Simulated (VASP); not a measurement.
Write the native input for VASP 6.6.1 that does the following.

- Task: single point
- Functional: r2SCAN
- Potentials or basis: VASP PAW PBE potentials, release 64 (Zr_sv, O)
- Cutoff: 660 eV
- k mesh: 6 × 6 × 8
- Occupations: gaussian, width 0.05 eV
- Spin: no spin polarisation
- Dipole correction: no
- Further INCAR settings: ALGO = Normal; EDIFF = 1e-06; NBANDS = 33

The system is ZrO2.

```
CELL_PARAMETERS angstrom
4.86765 0.00000 0.00000
0.00000 4.86765 0.00000
0.00000 0.00000 3.30589
ATOMIC_POSITIONS crystal
Zr 0.00000 0.00000 0.00000
Zr 0.50000 0.50000 0.50000
O 0.69424 0.30576 0.00000
O 0.19424 0.19424 0.50000
O 0.80576 0.80576 0.50000
O 0.30576 0.69424 0.00000
```

This cell differs from its parent crystal: strain +0.0150 x Voigt [0, 0, 1, 0, 0, 0].

One way to write it, as run:

POSCAR

```
ZrO2
1.0
    4.8676509961      0.0000000000      0.0000000000
    0.0000000000      4.8676509961      0.0000000000
    0.0000000000      0.0000000000      3.3058859359
Zr O
2 4
Direct
    0.0000000000      0.0000000000      0.0000000000
    0.5000000000      0.5000000000      0.5000000000
    0.6942437746      0.3057562254      0.0000000000
    0.1942437746      0.1942437746      0.5000000000
    0.8057562254      0.8057562254      0.5000000000
    0.3057562254      0.6942437746      0.0000000000
```

INCAR.step1

```
PREC     = Accurate       # precision mode
ENCUT    = 660            # plane-wave cutoff, eV
ISMEAR   = 0              # smearing method
SIGMA    = 0.05           # smearing width, eV
LREAL    = F              # projectors in reciprocal space
LASPH    = T              # aspherical terms in the spheres
NELM     = 120            # most SCF steps
NBANDS   = 33             # bands
GGA      = PE             # functional
ALGO     = Normal         # electronic algorithm
EDIFF    = 1E-5           # SCF threshold, eV
LWAVE    = T              # write WAVECAR
LCHARG   = F              # write CHGCAR
GGA_COMPAT= F
```

INCAR.step2

```
PREC     = Accurate       # precision mode
ENCUT    = 660            # plane-wave cutoff, eV
EDIFF    = 1E-6           # SCF threshold, eV
ISMEAR   = 0              # smearing method
SIGMA    = 0.05           # smearing width, eV
LREAL    = F              # projectors in reciprocal space
LASPH    = T              # aspherical terms in the spheres
NELM     = 120            # most SCF steps
ALGO     = Normal         # electronic algorithm
ISIF     = 2              # what is computed and relaxed
LWAVE    = F              # write WAVECAR
LCHARG   = F              # write CHGCAR
METAGGA  = R2SCAN         # meta-GGA
LMIXTAU  = T            
NBANDS   = 33             # bands
ISTART   = 1            
GGA_COMPAT= F
```

KPOINTS

```
Automatic mesh
0
Gamma
  6 6 8
```

Potentials or basis: VASP PAW PBE potentials, release 64 (Zr_sv, O).

Run with:

```console
$ cat potpaw_PBE.64/Zr_sv/POTCAR potpaw_PBE.64/O/POTCAR > POTCAR
$ cp INCAR.step1 INCAR
$ mpirun -np 1 vasp_std > vasp.out
$ cp INCAR.step2 INCAR
$ mpirun -np 1 vasp_std > vasp.out
```

Results of the run:

| Property | Result |
| --- | --- |
| Pressure | -3.7 GPa |
| Largest force | 0.093 eV/Å |
| Band gap on the k mesh | 4.03 eV |

Caveat: the cell differs from its parent crystal (strain +0.0150 x Voigt [0, 0, 1, 0, 0, 0]); the cell stands under tension; the PAW data sets were made with another functional, which shifts forces and pressure a little.

It took 15 min on 1 thread of Oxide Virtual Turin-like Processor (shared host), peak memory 0.28 GiB.
